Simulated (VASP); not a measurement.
# Cu (Cmcm) in VASP: notebook, part 2 of 2

VASP 6.6.1. The steps go on from the part before.

**3. Single point, RPBE+D4**

This run uses another cell than the first one, of 11.78 Å³/atom.

Input file INCAR:

```
SYSTEM = Cu
PREC = Accurate
ENCUT = 520
EDIFF = 1E-6
ISMEAR = -1
SIGMA = 0.05
LREAL = .FALSE.
LASPH = .TRUE.
NELM = 60
ALGO = Normal
ISIF = 2
LWAVE = .FALSE.
LCHARG = .FALSE.
GGA = RP
IVDW = 13
NBANDS = 18
```

Input file KPOINTS:

```
Automatic mesh
0
G
  11 11 11
  0 0 0
```

Input file POSCAR:

```
Cu
1.0
    1.2092527467     -3.9436300558      0.0000000000
    1.2092527467      3.9436300558      0.0000000000
    0.0000000000      0.0000000000      2.4704320191
Cu
2
Direct
    0.8669747109      0.1330252891      0.7500000000
    0.1330252891      0.8669747109      0.2500000000
```

Potentials or basis: VASP PAW PBE potentials, release 64 (Cu).

On the command line:

```bash
cat potpaw_PBE.64/Cu/POTCAR > POTCAR
mpirun -np 1 vasp_std > vasp.out
```

OUTCAR:

```text
SYSTEM = Cu
   PREC = Accurate
   ENCUT = 520
   EDIFF = 1E-6
   ISMEAR = -1
   LREAL = .FALSE.
   LASPH = .TRUE.
   NELM = 60
   ISIF = 2
   GGA = RP
   IVDW = 13

 ion  position               nearest neighbor table
   1  0.867  0.133  0.750-   2 2.43   2 2.43   2 2.53   2 2.53   2 2.53   2 2.53
   2  0.133  0.867  0.250-   1 2.43   1 2.43   1 2.53   1 2.53   1 2.53   1 2.53

  LATTYP: Found a base centered orthorhombic cell.
 ALAT       =     2.4185054934
 B/A-ratio  =     3.2612124029
 C/A-ratio  =     1.0214705014

  Lattice vectors:

 A1 = (   1.2092527467,  -3.9436300558,   0.0000000000)
 A2 = (   1.2092527467,   3.9436300558,   0.0000000000)
 A3 = (   0.0000000000,   0.0000000000,   2.4704320191)

Analysis of symmetry for initial positions (statically):
=====================================================================
 Subroutine PRICEL returns:
 Original cell was already a primitive cell.

 Routine SETGRP: Setting up the symmetry group for a
 base centered orthorhombic supercell.

 Subroutine GETGRP returns: Found  8 space group operations
 (whereof  4 operations were pure point group operations)
 out of a pool of  8 trial point group operations.

The static configuration has the point symmetry C_2h.
 The point group associated with its full space group is D_2h.

Analysis of symmetry for dynamics (positions and initial velocities):
=====================================================================
 Subroutine PRICEL returns:
 Original cell was already a primitive cell.

 Routine SETGRP: Setting up the symmetry group for a
 base centered orthorhombic supercell.

 Subroutine GETGRP returns: Found  8 space group operations
 (whereof  4 operations were pure point group operations)
 out of a pool of  8 trial point group operations.

The dynamic configuration has the point symmetry C_2h.
 The point group associated with its full space group is D_2h.

 Subroutine INISYM returns: Found  8 space group operations
 (whereof  4 operations are pure point group operations),
 and found     1 'primitive' translations

----------------------------------------------------------------------------------------

                                     Primitive cell

  volume of cell :      23.5622

  direct lattice vectors                    reciprocal lattice vectors
     1.209252747 -3.943630056  0.000000000     0.413478490 -0.126786740  0.000000000
     1.209252747  3.943630056  0.000000000     0.413478490  0.126786740  0.000000000
     0.000000000  0.000000000  2.470432019     0.000000000  0.000000000  0.404787500

  length of vectors
     4.124864873  4.124864873  2.470432019     0.432480450  0.432480450  0.404787500

  position of ions in fractional coordinates (direct lattice)
     0.866974711  0.133025289  0.750000000
     0.133025289  0.866974711  0.250000000

  ion indices of the primitive-cell ions
   primitive index   ion index
                 1           1
                 2           2

----------------------------------------------------------------------------------------

 KPOINTS: Automatic mesh

Automatic generation of k-mesh.
 Grid dimensions read from file:
 generate k-points for:   11   11   11

 Generating k-lattice:

  Cartesian coordinates                     Fractional coordinates (reciprocal lattice)
     0.037588954 -0.011526067  0.000000000     0.090909091 -0.000000000  0.000000000
     0.037588954  0.011526067  0.000000000    -0.000000000  0.090909091  0.000000000
     0.000000000  0.000000000  0.036798864     0.000000000  0.000000000  0.090909091

  Length of vectors
     0.039316405  0.039316405  0.036798864

  Shift w.r.t. Gamma in fractional coordinates (k-lattice)
     0.000000000  0.000000000  0.000000000

 Subroutine IBZKPT returns following result:
 ===========================================

 Found    216 irreducible k-points:

 Following reciprocal coordinates:
            Coordinates               Weight
  0.000000  0.000000  0.000000      1.000000
  0.090909 -0.000000  0.000000      4.000000
  0.181818  0.000000  0.000000      4.000000
  0.272727  0.000000  0.000000      4.000000
  0.363636 -0.000000  0.000000      4.000000
  0.454545 -0.000000  0.000000      4.000000
[... 16 lines left out ...]
 -0.272727  0.181818  0.000000      4.000000
 -0.181818  0.181818  0.000000      2.000000
 [... further k-points ...]
   k-points           NKPTS =    216   k-points in BZ     NKDIM =    216   number of bands    NBANDS=     18
   number of dos      NEDOS =    301   number of ions     NIONS =      2
   total plane-waves  NPLWV =  18432
   dimension x,y,z NGX =    32 NGY =   32 NGZ =   18
   dimension x,y,z NGXF=    64 NGYF=   64 NGZF=   36
   ions per type =               2
   NGX,Y,Z   is equivalent  to a cutoff of  12.90, 12.90, 12.11 a.u.
   NGXF,Y,Z  is equivalent  to a cutoff of  25.79, 25.79, 24.23 a.u.
 SYSTEM =  Cu
   PREC   = accura    normal or accurate (medium, high low for compatibility)
   ISTART =      0    job   : 0-new  1-cont  2-samecut
   ICHARG =      2    charge: 1-file 2-atom 10-const
   ISPIN  =      1    spin polarized calculation?
   LNONCOLLINEAR =      F non collinear calculations
   LSORBIT =      F    spin-orbit coupling
   LASPH  =      T    aspherical Exc in radial PAW
   ENCUT  =  520.0 eV  38.22 Ry    6.18 a.u.   7.67  7.67  4.59*2*pi/ulx,y,z
   NELM   =     60;   NELMIN=  2; NELMDL= -5     # of ELM steps
   EDIFF  = 0.1E-05   stopping-criterion for ELM
   LREAL  =      F    real-space projection
   EDIFFG = 0.1E-04   stopping-criterion for IOM
   NSW    =      0    number of steps for IOM
   IBRION =     -1    ionic relax: 0-MD 1-quasi-New 2-CG
   NFREE  =      0    steps in history (QN), initial steepest desc. (CG)
   ISIF   =      2    stress and relaxation
   ISYM   =      2    0-nonsym 1-usesym 2-fastsym
   POTIM  = 0.5000    time-step for ionic-motion
   TEBEG  =    0.0;   TEEND  =   0.0 temperature during run
   PSTRESS=    0.0 pullay stress
   NELECT =      22.0000    total number of electrons
   NUPDOWN=      -1.0000    fix difference up-down
   EMIN   =  10.00;   EMAX   =-10.00  energy-range for DOS
   EFERMI =   0.00;   METHOD = LEGACY
   ISMEAR =    -1;   SIGMA  =   0.05  broadening in eV -4-tet -1-fermi 0-gaus
   EFERMI_NEDOS =   21; number of points for ismear=-14 and -15
   IALGO  =     38    algorithm
   IMIX   =      4    mixing-type and parameters
     AMIX     =   0.40;   BMIX     =  1.00
     AMIX_MAG =   1.60;   BMIX_MAG =  1.00
  volume/ion in A,a.u.               =      11.78        79.50
  Fermi-wavevector in a.u.,A,eV,Ry     =   1.600087  3.023727 34.834715  2.560279
  Thomas-Fermi vector in A             =   2.697278
   LORBIT       =      0    0 simple, 1 ext, 2 COOP (PROOUT), +10 PAW based schemes
   GGA     = RP    functional components
   LHFCALC =     F    Hartree Fock is set to
   AEXX    =    0.0000 exact exchange contribution
   IVDW    =    13    specifies the selected vdW correction
   LEPSILON=     F    determine dielectric tensor
   LRPA    =     F    only Hartree local field effects (RPA)
 non-spin polarized calculation
  energy-cutoff  :      520.00
  volume of cell :       23.56
 maximum number of plane-waves:       658
   NGX = 15   NGY = 15   NGZ =  9

 number of electron      21.9999989 magnetization

 Free energy of the ion-electron system (eV)
  ---------------------------------------------------
  ext. energy  EPLUGINS =         0.00000000
  ---------------------------------------------------
  free energy    TOTEN  =        -6.13938498 eV

  energy without entropy =       -6.13540527  energy(sigma->0) =       -6.13739513

 E-fermi :   7.7956     XC(G=0): -12.5704

 val. band max:        7.7792399266   @ k =   0.4545   0.1818   0.0000
 cond. band min:       7.8393772829   @ k =  -0.3636   0.2727   0.2727
 fundamental gap:      0.0601373563
 Fermi energy:         7.7955554887

 k-point     1 :       0.0000    0.0000    0.0000
  band No.  band energies     occupation
      1      -1.5898      2.00000
      2       2.7245      2.00000
      3       3.5095      2.00000
      4       3.9731      2.00000
      5       4.6748      2.00000
      6       4.9972      2.00000
[... 10 lines left out ...]
     17      27.4381      0.00000
     18      29.6150      0.00000
[... 463 lines left out ...]
 k-point    24 :      -0.1818    0.1818    0.0000
  band No.  band energies     occupation
      1      -1.2562      2.00000
      2       2.6237      2.00000
      3       3.4301      2.00000
      4       4.0298      2.00000
      5       4.7875      2.00000
      6       4.8729      2.00000
[... 10 lines left out ...]
     17      29.3241      0.00000
     18      29.5121      0.00000

 [... further k-points ...]

------------------------ aborting loop because EDIFF is reached ----------------------------------------

  DFT-D4 for vdW energy calculation

  Edisp (eV):   -2.25788

  FORCE on cell =-STRESS in cart. coord.  units (eV):
  Direction    XX          YY          ZZ          XY          YZ          ZX
  --------------------------------------------------------------------------------------
  -------------------------------------------------------------------------------------
  Total       0.06174     0.08843     0.08328     0.00000     0.00000     0.00000
  in kB       4.19793     6.01290     5.66253     0.00000     0.00000     0.00000
  external pressure =        5.29 kB  Pullay stress =        0.00 kB

 VOLUME and BASIS-vectors are now :
 -----------------------------------------------------------------------------
  energy-cutoff  :      520.00
  volume of cell :       23.56
      direct lattice vectors                 reciprocal lattice vectors
     1.209252747 -3.943630056  0.000000000     0.413478490 -0.126786740  0.000000000
     1.209252747  3.943630056  0.000000000     0.413478490  0.126786740  0.000000000
     0.000000000  0.000000000  2.470432019     0.000000000  0.000000000  0.404787500

 POSITION                                       TOTAL-FORCE (eV/Angst)
 -----------------------------------------------------------------------------------
      1.20925     -2.89442      1.85282         0.000000     -0.005578      0.000000
      1.20925      2.89442      0.61761         0.000000      0.005578     -0.000000
 -----------------------------------------------------------------------------------
    total drift:                                0.000000     -0.000000      0.000000

  FREE ENERGIE OF THE ION-ELECTRON SYSTEM (eV)
  ---------------------------------------------------
  free  energy   TOTEN  =        -8.3972606984 eV

  energy  without entropy=       -8.3932809838  energy(sigma->0) =       -8.39527084
```

OSZICAR:

```text
N       E                     dE             d eps       ncg     rms          rms(c)
DAV:   1     0.125608666856E+03    0.12561E+03   -0.10482E+04  8280   0.219E+03
DAV:   2    -0.127742000563E+01   -0.12689E+03   -0.12040E+03  7788   0.290E+02
DAV:   3    -0.762171765468E+01   -0.63443E+01   -0.61529E+01  8822   0.877E+01
DAV:   4    -0.768736304594E+01   -0.65645E-01   -0.65604E-01  9190   0.959E+00
DAV:   5    -0.768827114966E+01   -0.90810E-03   -0.90806E-03  9670   0.976E-01    0.102E+01
DAV:   6    -0.672415393129E+01    0.96412E+00   -0.96145E+00  8390   0.880E+01    0.480E+00
DAV:   7    -0.616188312749E+01    0.56227E+00   -0.18361E+00  8466   0.359E+01    0.817E-01
DAV:   8    -0.614299903083E+01    0.18884E-01   -0.17707E-02  9084   0.149E+00    0.459E-01
DAV:   9    -0.613937238115E+01    0.36266E-02   -0.63306E-03  9670   0.219E+00    0.267E-02
DAV:  10    -0.613938644432E+01   -0.14063E-04   -0.23732E-04  8856   0.176E-01    0.109E-02
DAV:  11    -0.613938827884E+01   -0.18345E-05   -0.54185E-06  9138   0.241E-02    0.713E-03
DAV:  12    -0.613938545310E+01    0.28257E-05   -0.84128E-07  4926   0.241E-02    0.783E-04
DAV:  13    -0.613938498468E+01    0.46842E-06   -0.17565E-07  4486   0.414E-03
   1 F= -.83972607E+01 E0= -.83952708E+01  d E =-.397971E-02
```

It took 70 s on 1 thread of AMD EPYC 9R45 (Zen 5), shared host; peak memory 0.17 GiB.

What came out:

| Quantity | Value |
| --- | --- |
| Free energy | -8.3973 eV |
| Pressure | 0.5 GPa |
| Largest force | 0.006 eV/Å |
| Band gap on the k mesh | zero (bands 11 and 12 overlap by 5.53 eV) |
| Dispersion energy per atom | -1.129 eV |

Forces in eV/Å, atoms in the order of the input:
```
Cu   0.000 -0.006  0.000
Cu   0.000  0.006  0.000
```

Stress tensor (GPa, compression positive):
```
0.42 0.00 0.00
0.00 0.60 0.00
0.00 0.00 0.57
```

Levels at points of the mesh, in eV from the Fermi level:
```csv
k point,band 9,band 10,band 11,band 12,band 13,band 14
"(0.00, 0.00, 0.00)",-1.87,-1.75,-1.47,-0.09,4.97,14.74
```

Caveat: the dispersion term is far too large for a dense solid, which distorts pressure and volume; the PAW data sets were made with another functional, which shifts forces and pressure a little.

**4. Relaxation of cell and atoms, RPBE+D4**

This run uses another cell than the first one, of 11.99 Å³/atom.

Input file INCAR:

```
SYSTEM = Cu
ALGO = Normal
EDIFF = 1E-6
EDIFFG = -0.01
ENCUT = 600
GGA = RP
IBRION = 2
ISIF = 3
ISMEAR = -1
IVDW = 13
LASPH = .TRUE.
LCHARG = .FALSE.
LREAL = .FALSE.
LWAVE = .FALSE.
NELM = 80
NSW = 60
PREC = Accurate
SIGMA = 0.05
```

Input file KPOINTS:

```
k-points
0
G
  11 11 11
  0 0 0
```

Input file POSCAR:

```
Cu
1.0
    1.2184636900     -3.9763780104      0.0000000000
    1.2184636900      3.9763780104      0.0000000000
    0.0000000000      0.0000000000      2.4754955235
Cu
2
Direct
    0.8661333500      0.1338666500      0.7500000000
    0.1338666500      0.8661333500      0.2500000000
```

Potentials or basis: VASP PAW PBE potentials, release 64 (Cu).

On the command line:

```bash
cat potpaw_PBE.64/Cu/POTCAR > POTCAR
mpirun -np 1 vasp_std > vasp.out
```

OUTCAR:

```text
SYSTEM = Cu
   EDIFF = 1E-6
   EDIFFG = -0.01
   ENCUT = 600
   GGA = RP
   IBRION = 2
   ISIF = 3
   ISMEAR = -1
   IVDW = 13
   LASPH = .TRUE.
   LREAL = .FALSE.
   NELM = 80
   NSW = 60
   PREC = Accurate

 ion  position               nearest neighbor table
   1  0.866  0.134  0.750-   2 2.46   2 2.46   2 2.54   2 2.54   2 2.54   2 2.54
   2  0.134  0.866  0.250-   1 2.46   1 2.46   1 2.54   1 2.54   1 2.54   1 2.54

  LATTYP: Found a base centered orthorhombic cell.
 ALAT       =     2.4369273800
 B/A-ratio  =     3.2634357864
 C/A-ratio  =     1.0158265461

  Lattice vectors:

 A1 = (   1.2184636900,  -3.9763780104,   0.0000000000)
 A2 = (   1.2184636900,   3.9763780104,   0.0000000000)
 A3 = (   0.0000000000,   0.0000000000,   2.4754955235)

Analysis of symmetry for initial positions (statically):
=====================================================================
 Subroutine PRICEL returns:
 Original cell was already a primitive cell.

 Routine SETGRP: Setting up the symmetry group for a
[... 301 lines left out ...]
 E-fermi :   7.7466     XC(G=0): -12.5477

 val. band max:        7.7295575080   @ k =   0.4545   0.1818   0.0000
 cond. band min:       7.7873709175   @ k =  -0.3636   0.2727   0.2727
 fundamental gap:      0.0578134095
 Fermi energy:         7.7465766320

 k-point     1 :       0.0000    0.0000    0.0000
  band No.  band energies     occupation
      1      -1.6086      2.00000
      2       2.6983      2.00000
      3       3.4797      2.00000
      4       3.9391      2.00000
      5       4.6400      2.00000
      6       4.9571      2.00000
      7       5.3888      2.00000
      8       5.6665      2.00000
      9       5.8783      2.00000
     10       6.0055      2.00000
     11       6.2768      2.00000
     12       7.6564      1.71722
     13      12.6882      0.00000
     14      22.4621      0.00000
[... 401 lines left out ...]
      2       2.5969      2.00000
      3       3.4010      2.00000
      4       3.9953      2.00000
      5       4.7518      2.00000
      6       4.8339      2.00000
      7       5.1946      2.00000
      8       5.8388      2.00000
      9       5.8882      2.00000
     10       6.0457      2.00000
     11       6.1239      2.00000
     12       6.3280      2.00000
     13      14.8277      0.00000
     14      22.9392      0.00000
     15      24.9452      0.00000

 [... further k-points ...]

------------------------ aborting loop because EDIFF is reached ----------------------------------------

  DFT-D4 for vdW energy calculation

  Edisp (eV):   -2.24959
[... 25 lines left out ...]
  FREE ENERGIE OF THE ION-ELECTRON SYSTEM (eV)
  ---------------------------------------------------
  free  energy   TOTEN  =        -8.3979719062 eV

  energy  without entropy=       -8.3939513992  energy(sigma->0) =       -8.39596165

 reached required accuracy - stopping structural energy minimisation
```

Run time: 3.3 min. Hardware: 1 thread of AMD EPYC 9R45 (Zen 5), shared host; peak memory 0.2 GiB.

What came out:

```
Free energy                           : -8.3980 eV
Relaxed volume                        : 11.83 Å³/atom
Relaxed cell                          : a = 4.131 Å, b = 4.131 Å, c = 2.473 Å, α = 90.00°, β = 90.00°, γ = 145.92°
Space group after relaxing (to 0.1 Å) : Cmcm (No. 63)
Energy gained by relaxing             : 1.5 meV/atom
Ionic steps                           : 4
Pressure after relaxing               : 0.0 GPa
Band gap on the k mesh                : zero (bands 11 and 12 overlap by 5.53 eV)
Dispersion energy per atom            : -1.125 eV
```

The path:
```
step  energy change (eV)  largest force (eV/Å)  pressure (GPa)  volume (Å³)
   1              0.0000                0.1098           -1.91        23.99
   2             -0.0024                0.0348            1.06        23.50
   3             -0.0028                0.0564            0.31        23.62
   4             -0.0031                0.0005            0.00        23.65
```

Final structure:
```
Cu
1.0
     1.21063   -3.95014    0.00000
     1.21063    3.95014    0.00000
     0.00000    0.00000    2.47323
Cu
2
Cartesian
  1.2106 -2.8995 1.8549
  1.2106 2.8995 0.6183
```

Caveat: the dispersion term is far too large for a dense solid, which distorts pressure and volume; the PAW data sets were made with another functional, which shifts forces and pressure a little.

**5. The runs side by side**

| task | level | cell | cutoff (eV) | gap on the mesh (eV) | pressure (GPa) |
| --- | --- | --- | --- | --- | --- |
| single point | revPBE+D3(BJ) | a = 4.100, b = 4.100, c = 2.454 Å, angles 90.0, 90.0, 145.9°, 2 atoms, atomic positions A | 520 | none | 0.5 |
| single point | RPBE+D4 | a = 4.125, b = 4.125, c = 2.470 Å, angles 90.0, 90.0, 145.9°, 2 atoms, atomic positions B | 520 | none | 0.5 |
| relaxation of cell and atoms | RPBE+D4 | relaxed from a = 4.159, b = 4.159, c = 2.475 Å, angles 90.0, 90.0, 145.9°, 2 atoms, atomic positions C | 600 | none | 0.0 |

Alike in all rows: potentials or basis VASP PAW PBE potentials, release 64 (Cu); no spin polarisation; k mesh 11 × 11 × 11; smearing fermi-dirac 0.05 eV.

Caveats: the dispersion term is far too large for a dense solid, which distorts pressure and volume; the PAW data sets were made with another functional, which shifts forces and pressure a little.

Absolute energies hang on the potentials; compare differences alone.

The gap in the log of VASP goes by the Fermi energy; the results here count the filled bands.